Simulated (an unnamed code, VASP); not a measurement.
One calculation of Rb2ClF, two programs

```xyz
4
Lattice="2.1476 1.2399 7.1334 -2.1476 1.2399 7.1334 0.0000 -2.4798 7.1334" Properties=species:S:1:pos:R:3 pbc="T T T"
F     2.1476    1.2399    7.1334
Cl    0.0000    0.0000   10.7001
Rb    0.0000    0.0000    5.6366
Rb    0.0000    0.0000   15.7635
```

Alike in both runs: task single point; functional PBE; k mesh 8 × 8 × 8; no spin polarisation.

|  | VASP | unnamed code |
| --- | --- | --- |
| version | VASP 6.6.1 | unnamed code |
| potentials or method | VASP PAW PBE potentials, release 64 (F, Cl, Rb_sv) | plane waves, PAW |
| plane-wave cutoff (eV) | 520 | 420 |
| occupations | gaussian, width 0.01 eV | fixed |
| valence electrons in the cell | 32 | 32 |

```tsv
	VASP	unnamed code	unnamed code less VASP
gap on the k mesh at the Fermi level (eV)	4.88	4.89	+0.004
pressure (GPa)	1.0	1.0	0.00
rms of the force components (eV/Å)	0.038	0.037	-0.0011
```

Atom by atom the forces differ by 0.001 eV/Å (rms over components).

How long it took:

|  | VASP | unnamed code |
| --- | --- | --- |
| wall time | not given | 4.9 s |
| run on | 1 core | 2 threads |
| processor | Intel Xeon 6975P-C (Granite Rapids) | Arm Neoverse V1 |
| launch command | `mpirun -np 1 vasp_std > vasp.out` | `dft run input.yaml --threads 2 --pin off --max-ram 2764MiB --backend cpu --events-out ev --progress --plain --runs-dir out` |

Each run was timed once on a shared host, so it is rough. A time includes anything else that the run computed. The unnamed code was a development build. These times show the scale of the cost.
